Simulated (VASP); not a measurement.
# ZnO in VASP: single point with PBE+D3(BJ)

Aim: the single point of ZnO with PBE+D3(BJ).

Program: VASP 6.6.1. These are calculated values, not measurements. Logs are shortened: lines on timing, memory, paths and dates and some standing lists are left out, and cuts for length are marked.

### Step 1. The cell of the first run

The cell holds a slab with vacuum, 2 atoms: a = 3.190 Å, b = 3.190 Å, c = 28.000 Å, α = 90.00°, β = 90.00°, γ = 120.00°.

### Step 2. Single point, PBE+D3(BJ)

INCAR reads:

```
SYSTEM = ZnO
PREC     = Accurate       ! precision mode
ENCUT    = 520            ! plane-wave cutoff, eV
EDIFF    = 1E-6           ! SCF threshold, eV
ISMEAR   = 0              ! smearing method
SIGMA    = 0.1            ! smearing width, eV
LREAL    = .FALSE.        ! projectors in reciprocal space
LASPH    = .TRUE.         ! aspherical terms in the spheres
NELM     = 120            ! most SCF steps
ALGO     = Normal         ! electronic algorithm
ISIF     = 2              ! what is computed and relaxed
LWAVE    = .FALSE.        ! write WAVECAR
LCHARG   = .FALSE.        ! write CHGCAR
LDIPOL   = .TRUE.       
IDIPOL   = 3            
DIPOL    = 0.5 0.5 0.500
GGA      = PE             ! functional
IVDW     = 12             ! dispersion correction
NBANDS   = 16             ! bands
GGA_COMPAT= .FALSE.      
NELMDL   = -8
```

KPOINTS reads:

```
regular mesh
0
G
  9 9 1
  0 0 0
```

POSCAR reads:

```
ZnO
1.0
    3.1904657967      0.0000000000      0.0000000000
   -1.5952328984      2.7630244299      0.0000000000
    0.0000000000      0.0000000000     28.0000000000
Zn O
1 1
Direct
    0.3333333333      0.6666666667      0.5067142857
    0.6666666667      0.3333333333      0.4932857143
```

Potentials or basis: VASP PAW PBE potentials, release 64 (Zn, O).

The run is started by

```sh
> cat potpaw_PBE.64/Zn/POTCAR potpaw_PBE.64/O/POTCAR > POTCAR
> mpirun -np 1 vasp_std > vasp.out
```

OUTCAR:

```text
SYSTEM = ZnO
   PREC = Accurate
   ENCUT = 520
   EDIFF = 1E-6
   ISMEAR = 0
   LREAL = .FALSE.
   LASPH = .TRUE.
   NELM = 120
   ISIF = 2
   GGA = PE
   IVDW = 12
   NELMDL = -8
 IVDW          = 12

 ion  position               nearest neighbor table
   1  0.333  0.667  0.507-   2 1.88   2 1.88   2 1.88
   2  0.667  0.333  0.493-   1 1.88   1 1.88   1 1.88

  LATTYP: Found a hexagonal cell.
 ALAT       =     3.1904657967
 C/A-ratio  =     8.7761479935

  Lattice vectors:

 A1 = (   3.1904657967,   0.0000000000,   0.0000000000)
 A2 = (  -1.5952328984,   2.7630244299,   0.0000000000)
 A3 = (   0.0000000000,   0.0000000000,  28.0000000000)

Analysis of symmetry for initial positions (statically):
=====================================================================
 Subroutine PRICEL returns:
 Original cell was already a primitive cell.

 Routine SETGRP: Setting up the symmetry group for a
 hexagonal supercell.

 Subroutine GETGRP returns: Found  6 space group operations
 (whereof  6 operations were pure point group operations)
 out of a pool of 24 trial point group operations.

The static configuration has the point symmetry C_3v.

Analysis of symmetry for dynamics (positions and initial velocities):
=====================================================================
 Subroutine PRICEL returns:
 Original cell was already a primitive cell.

 Routine SETGRP: Setting up the symmetry group for a
 hexagonal supercell.

 Subroutine GETGRP returns: Found  6 space group operations
 (whereof  6 operations were pure point group operations)
 out of a pool of 24 trial point group operations.

The dynamic configuration has the point symmetry C_3v.

 Subroutine INISYM returns: Found  6 space group operations
 (whereof  6 operations are pure point group operations),
 and found     1 'primitive' translations

----------------------------------------------------------------------------------------

                                     Primitive cell

  volume of cell :     246.8294

  direct lattice vectors                    reciprocal lattice vectors
     3.190465797  0.000000000  0.000000000     0.313433857  0.180961122  0.000000000
    -1.595232898  2.763024430  0.000000000     0.000000000  0.361922243  0.000000000
     0.000000000  0.000000000 28.000000000     0.000000000  0.000000000  0.035714286

  length of vectors
     3.190465797  3.190465797 28.000000000     0.361922243  0.361922243  0.035714286

  position of ions in fractional coordinates (direct lattice)
     0.333333333  0.666666667  0.506714286
     0.666666667  0.333333333  0.493285714

  ion indices of the primitive-cell ions
   primitive index   ion index
                 1           1
                 2           2

----------------------------------------------------------------------------------------

 KPOINTS: regular mesh

Automatic generation of k-mesh.
 Grid dimensions read from file:
 generate k-points for:    9    9    1

 Generating k-lattice:

  Cartesian coordinates                     Fractional coordinates (reciprocal lattice)
     0.034825984  0.020106791  0.000000000     0.111111111  0.000000000  0.000000000
     0.000000000  0.040213583  0.000000000     0.000000000  0.111111111  0.000000000
     0.000000000  0.000000000  0.035714286     0.000000000  0.000000000  1.000000000

  Length of vectors
     0.040213583  0.040213583  0.035714286

  Shift w.r.t. Gamma in fractional coordinates (k-lattice)
     0.000000000  0.000000000  0.000000000

 Subroutine IBZKPT returns following result:
 ===========================================

 Found     12 irreducible k-points:

 Following reciprocal coordinates:
            Coordinates               Weight
  0.000000  0.000000  0.000000      1.000000
  0.111111  0.000000  0.000000      6.000000
  0.222222  0.000000  0.000000      6.000000
  0.333333  0.000000  0.000000      6.000000
  0.444444  0.000000  0.000000      6.000000
  0.111111  0.111111  0.000000      6.000000
  0.222222  0.111111  0.000000     12.000000
  0.333333  0.111111  0.000000     12.000000
  0.444444  0.111111  0.000000      6.000000
  0.222222  0.222222  0.000000      6.000000
  0.333333  0.222222  0.000000     12.000000
  0.333333  0.333333  0.000000      2.000000
   k-points           NKPTS =     12   k-points in BZ     NKDIM =     12   number of bands    NBANDS=     16
   number of dos      NEDOS =    301   number of ions     NIONS =      2
   total plane-waves  NPLWV = 120960
   dimension x,y,z NGX =    24 NGY =   24 NGZ =  210
   dimension x,y,z NGXF=    48 NGYF=   48 NGZF=  420
   ions per type =               1   1
   NGX,Y,Z   is equivalent  to a cutoff of  12.51, 12.51, 12.47 a.u.
   NGXF,Y,Z  is equivalent  to a cutoff of  25.01, 25.01, 24.94 a.u.
 SYSTEM =  ZnO
   PREC   = accura    normal or accurate (medium, high low for compatibility)
   ISTART =      0    job   : 0-new  1-cont  2-samecut
   ICHARG =      2    charge: 1-file 2-atom 10-const
   ISPIN  =      1    spin polarized calculation?
   LNONCOLLINEAR =      F non collinear calculations
   LSORBIT =      F    spin-orbit coupling
   LASPH  =      T    aspherical Exc in radial PAW
   ENCUT  =  520.0 eV  38.22 Ry    6.18 a.u.   5.93  5.93 52.06*2*pi/ulx,y,z
   NELM   =    120;   NELMIN=  2; NELMDL= -8     # of ELM steps
   EDIFF  = 0.1E-05   stopping-criterion for ELM
   LREAL  =      F    real-space projection
   EDIFFG = 0.1E-04   stopping-criterion for IOM
   NSW    =      0    number of steps for IOM
   IBRION =     -1    ionic relax: 0-MD 1-quasi-New 2-CG
   NFREE  =      0    steps in history (QN), initial steepest desc. (CG)
   ISIF   =      2    stress and relaxation
   ISYM   =      2    0-nonsym 1-usesym 2-fastsym
   POTIM  = 0.5000    time-step for ionic-motion
   TEBEG  =    0.0;   TEEND  =   0.0 temperature during run
   PSTRESS=    0.0 pullay stress
   NELECT =      18.0000    total number of electrons
   NUPDOWN=      -1.0000    fix difference up-down
   EMIN   =  10.00;   EMAX   =-10.00  energy-range for DOS
   EFERMI =   0.00;   METHOD = LEGACY
   ISMEAR =     0;   SIGMA  =   0.10  broadening in eV -4-tet -1-fermi 0-gaus
   EFERMI_NEDOS =   21; number of points for ismear=-14 and -15
   IALGO  =     38    algorithm
   IMIX   =      4    mixing-type and parameters
     AMIX     =   0.40;   BMIX     =  1.00
     AMIX_MAG =   1.60;   BMIX_MAG =  1.00
  volume/ion in A,a.u.               =     123.41       832.84
  Fermi-wavevector in a.u.,A,eV,Ry     =   0.683964  1.292505  6.364901  0.467807
  Thomas-Fermi vector in A             =   1.763480
   LORBIT       =      0    0 simple, 1 ext, 2 COOP (PROOUT), +10 PAW based schemes
   GGA     = PE    functional components
   LHFCALC =     F    Hartree Fock is set to
   AEXX    =    0.0000 exact exchange contribution
   IVDW    =    12    specifies the selected vdW correction
   LEPSILON=     F    determine dielectric tensor
   LRPA    =     F    only Hartree local field effects (RPA)
 non-spin polarized calculation
 Gauss-broadening in eV      SIGMA  =   0.10
  energy-cutoff  :      520.00
  volume of cell :      246.83
 maximum number of plane-waves:      6678
 NGX is ok and might be reduce to    24
   NGX = 11   NGY = 11   NGZ =105

 dipolmoment           0.000000      0.000000      0.000000 electrons x Angstroem

 number of electron      17.9999995 magnetization

 dipolmoment           0.000000      0.000000     -0.112427 electrons x Angstroem

 Free energy of the ion-electron system (eV)
  ---------------------------------------------------
  ext. energy  EPLUGINS =         0.00000000
  ---------------------------------------------------
  free energy    TOTEN  =        -8.24253720 eV

  energy without entropy =       -8.24253720  energy(sigma->0) =       -8.24253720

 E-fermi :  -4.1287     XC(G=0):  -1.5364

 val. band max:       -4.5581537383   @ k =   0.0000   0.0000   0.0000
 cond. band min:      -3.1528116096   @ k =   0.0000   0.0000   0.0000
 fundamental gap:      1.4053421287
 Fermi energy:        -4.1287258668

 k-point     1 :       0.0000    0.0000    0.0000
  band No.  band energies     occupation
      1     -22.3101      2.00000
      2     -10.8337      2.00000
      3     -10.8337      2.00000
      4      -9.7324      2.00000
      5      -9.4427      2.00000
      6      -9.4427      2.00000
[... 8 lines left out ...]
     15       1.8411      0.00000
     16       1.9698      0.00000

 k-point     2 :       0.1111    0.0000    0.0000
  band No.  band energies     occupation
      1     -22.2499      2.00000
      2     -10.8652      2.00000
      3     -10.7580      2.00000
      4      -9.7403      2.00000
      5      -9.4749      2.00000
      6      -9.4451      2.00000
[... 8 lines left out ...]
     15       2.1036      0.00000
     16       2.1981      0.00000

 k-point     3 :       0.2222    0.0000    0.0000
  band No.  band energies     occupation
      1     -22.0946      2.00000
      2     -10.8979      2.00000
      3     -10.5531      2.00000
      4      -9.7987      2.00000
      5      -9.4806      2.00000
      6      -9.4450      2.00000
[... 8 lines left out ...]
     15       2.8672      0.00000
     16       2.8871      0.00000

 k-point     4 :       0.3333    0.0000    0.0000
  band No.  band energies     occupation
      1     -21.9127      2.00000
      2     -10.8362      2.00000
      3     -10.2956      2.00000
      4      -9.8524      2.00000
      5      -9.4239      2.00000
      6      -9.4223      2.00000
[... 8 lines left out ...]
     15       3.9394      0.00000
     16       4.0676      0.00000

 k-point     5 :       0.4444    0.0000    0.0000
  band No.  band energies     occupation
      1     -21.7909      2.00000
      2     -10.7169      2.00000
      3     -10.1187      2.00000
      4      -9.8102      2.00000
      5      -9.3741      2.00000
      6      -9.3197      2.00000
[... 8 lines left out ...]
     15       4.7279      0.00000
     16       5.3046      0.00000

 k-point     6 :       0.1111    0.1111    0.0000
  band No.  band energies     occupation
      1     -22.1421      2.00000
      2     -10.8899      2.00000
      3     -10.6220      2.00000
      4      -9.7774      2.00000
      5      -9.4850      2.00000
      6      -9.4494      2.00000
[... 8 lines left out ...]
     15       2.6199      0.00000
     16       2.6565      0.00000

 k-point     7 :       0.2222    0.1111    0.0000
  band No.  band energies     occupation
      1     -21.9733      2.00000
      2     -10.8458      2.00000
      3     -10.4011      2.00000
      4      -9.8391      2.00000
      5      -9.4570      2.00000
      6      -9.4296      2.00000
[... 8 lines left out ...]
     15       3.5713      0.00000
     16       3.6201      0.00000

 k-point     8 :       0.3333    0.1111    0.0000
  band No.  band energies     occupation
      1     -21.8210      2.00000
      2     -10.6975      2.00000
      3     -10.1916      2.00000
      4      -9.8431      2.00000
      5      -9.4222      2.00000
      6      -9.3306      2.00000
[... 8 lines left out ...]
     15       4.2173      0.00000
     16       4.9766      0.00000

 k-point     9 :       0.4444    0.1111    0.0000
  band No.  band energies     occupation
      1     -21.7598      2.00000
      2     -10.6020      2.00000
      3     -10.0997      2.00000
      4      -9.8002      2.00000
      5      -9.3956      2.00000
      6      -9.1936      2.00000
[... 8 lines left out ...]
     15       4.9261      0.00000
     16       5.0066      0.00000

 k-point    10 :       0.2222    0.2222    0.0000
  band No.  band energies     occupation
      1     -21.8336      2.00000
      2     -10.6496      2.00000
      3     -10.2483      2.00000
      4      -9.8594      2.00000
      5      -9.4399      2.00000
      6      -9.3283      2.00000
[... 8 lines left out ...]
     15       4.3233      0.00000
     16       4.7714      0.00000

 k-point    11 :       0.3333    0.2222    0.0000
  band No.  band energies     occupation
      1     -21.7414      2.00000
      2     -10.4075      2.00000
      3     -10.1277      2.00000
      4      -9.8651      2.00000
      5      -9.4238      2.00000
      6      -9.0846      2.00000
[... 8 lines left out ...]
     15       5.2654      0.00000
     16       5.7218      0.00000

 k-point    12 :       0.3333    0.3333    0.0000
  band No.  band energies     occupation
      1     -21.7104      2.00000
      2     -10.1969      2.00000
      3     -10.0963      2.00000
      4      -9.9275      2.00000
      5      -9.4342      2.00000
      6      -8.7803      2.00000
[... 8 lines left out ...]
     15       5.9839      0.00000
     16       6.1228      0.00000

------------------------ aborting loop because EDIFF is reached ----------------------------------------

 vacuum level on the upper side and lower side of the slab       (xc-potential included)        -1.138         1.126

 Edisp (eV)   -0.17115

 E8    (eV) :    -0.0686

  FORCE on cell =-STRESS in cart. coord.  units (eV):
  Direction    XX          YY          ZZ          XY          YZ          ZX
  --------------------------------------------------------------------------------------
  -------------------------------------------------------------------------------------
  Total       1.43285     1.43285    -0.37363    -0.00000     0.00000    -0.00000
  in kB       9.30065     9.30065    -2.42525    -0.00000     0.00000    -0.00000
  external pressure =        5.39 kB  Pullay stress =        0.00 kB

 VOLUME and BASIS-vectors are now :
 -----------------------------------------------------------------------------
  energy-cutoff  :      520.00
  volume of cell :      246.83
      direct lattice vectors                 reciprocal lattice vectors
     3.190465797  0.000000000  0.000000000     0.313433857  0.180961122  0.000000000
    -1.595232898  2.763024430  0.000000000     0.000000000  0.361922243  0.000000000
     0.000000000  0.000000000 28.000000000     0.000000000  0.000000000  0.035714286

 POSITION                                       TOTAL-FORCE (eV/Angst)
 -----------------------------------------------------------------------------------
     -0.00000      1.84202     14.18800        -0.000000      0.000000     -0.944878
      1.59523      0.92101     13.81200         0.000000      0.000000      0.944878
 -----------------------------------------------------------------------------------
    total drift:                                0.000001     -0.000000      0.001071

  FREE ENERGIE OF THE ION-ELECTRON SYSTEM (eV)
  ---------------------------------------------------
  free  energy   TOTEN  =        -8.4136873384 eV

  energy  without entropy=       -8.4136873384  energy(sigma->0) =       -8.41368734

 vacuum level on the upper side and lower side of the slab        -0.543         1.764
```

It took 74 s on 1 thread of Intel Xeon 8481C, shared host; peak memory 0.36 GiB.

Results:

```
Free energy                : -8.4137 eV
Largest force              : 0.945 eV/Å
Band gap on the k mesh     : 1.41 eV
Dispersion energy per atom : -0.086 eV
```

Forces in eV/Å, atoms in the order of the input:
```
Zn   0.000  0.000 -0.945
O    0.000  0.000  0.945
```

Levels at points of the mesh, in eV from the valence-band top:
| k point | band 5 | band 6 | band 7 | band 8 | band 9 | band 10 | band 11 | band 12 | band 13 | band 14 |
| --- | --- | --- | --- | --- | --- | --- | --- | --- | --- | --- |
| (0.00, 0.00, 0.00) | -4.88 | -4.88 | -2.90 | 0.00 | 0.00 | 1.41 | 3.86 | 4.30 | 5.08 | 5.78 |
